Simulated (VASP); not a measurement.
# H4C17: single point with PBE

System: H4C17, a slab with vacuum.

```
H C
1.0
     5.04874    0.00000    0.00000
     2.52437    4.37234    0.00000
     0.00000    0.00000   15.67643
H C
4 17
Direct
  0.16667 0.16667 0.06379
  0.66667 0.16667 0.06379
  0.16667 0.66667 0.06379
  0.66667 0.66667 0.06379
  0.16667 0.16667 0.13396
  0.66667 0.16667 0.13396
  0.16667 0.66667 0.13396
  0.66667 0.66667 0.13396
  0.83333 0.33333 0.16683
  0.33333 0.33333 0.16683
  0.83333 0.83333 0.16683
  0.33333 0.83333 0.16683
  0.83741 0.33744 0.28222
  0.33463 0.33590 0.26760
  0.83587 0.83465 0.26761
  0.34215 0.84216 0.26182
  0.01847 0.98229 0.30015
  0.50288 0.00290 0.28884
  0.00884 0.50886 0.30046
  0.48228 0.51848 0.30014
  0.22234 0.72242 0.36776
```

- Program: VASP 6.6.1
- Task: single point
- Functional: PBE
- Potentials or basis: VASP PAW PBE potentials, release 64 (H, C)
- Cutoff: 520 eV
- k mesh: 3 × 3 × 1
- Occupations: gaussian, width 0.05 eV
- Spin: collinear spin
- Starting moments: [0.0, 0.0, 0.0, 0.0, 0.0, 0.0, 0.0, 0.0, 0.0, 0.0, 0.0, 0.0, 0.0, 0.0, 0.0, 0.0, 0.0, 0.07, 0.0, 0.0, 0.08] μB
- Dipole correction: no
- Further INCAR settings: ALGO = Normal; EDIFF = 1e-06; NBANDS = 56; NELMDL = -8

- Largest force: 2.742 eV/Å
- Band gap on the k mesh: 0.56 eV
- Net moment: 0.00 μB per cell
- Valence electrons inside the program's atomic spheres: H 0.69; C 2.59, 2.47, 2.54, 2.58, 2.42, 2.63, 2.51, 2.55, 2.48, 2.21 (each value once)

Forces in eV/Å, atoms in the order of the input:
```
H   -0.027  0.022 -0.136
H    0.039  0.022 -0.154
H    0.044  0.025 -0.109
H    0.005 -0.034 -0.136
C   -0.077  0.190  1.472
C    0.106  0.061  1.584
C   -0.097 -0.056  1.170
C    0.126 -0.162  1.473
C    0.006  0.004  0.156
C    0.064  0.193 -1.367
C    0.199 -0.041 -1.366
C    0.200  0.116 -2.732
C    0.029  0.015  0.186
C    0.075 -0.011 -0.152
C    0.029  0.071 -0.153
C    0.031  0.018  0.091
C    0.009  0.011  0.031
C    0.069  0.040 -0.096
C    0.184  0.106  0.162
C    0.011  0.005  0.034
C   -1.024 -0.594  0.041
```

Levels at points of the mesh, in eV from the valence-band top:
Spin up:
```tsv
k point	band 32	band 33	band 34	band 35	band 36	band 37	band 38	band 39	band 40	band 41
(0.00, 0.00, 0.00)	-2.44	-1.51	-1.18	-0.91	-0.86	0.63	2.12	2.78	3.99	4.64
```
Spin down:
```tsv
k point	band 34	band 35	band 36	band 37	band 38	band 39
(0.00, 0.00, 0.00)	-1.18	-0.91	-0.86	0.63	2.12	2.78
```

Wall time 11 min on 1 thread of Oxide Virtual Turin-like Processor (shared host), peak memory 0.6 GiB.

Caveat: the k points lie up to 0.48 Å⁻¹ apart; there is no dipole correction, which matters where the two faces differ.
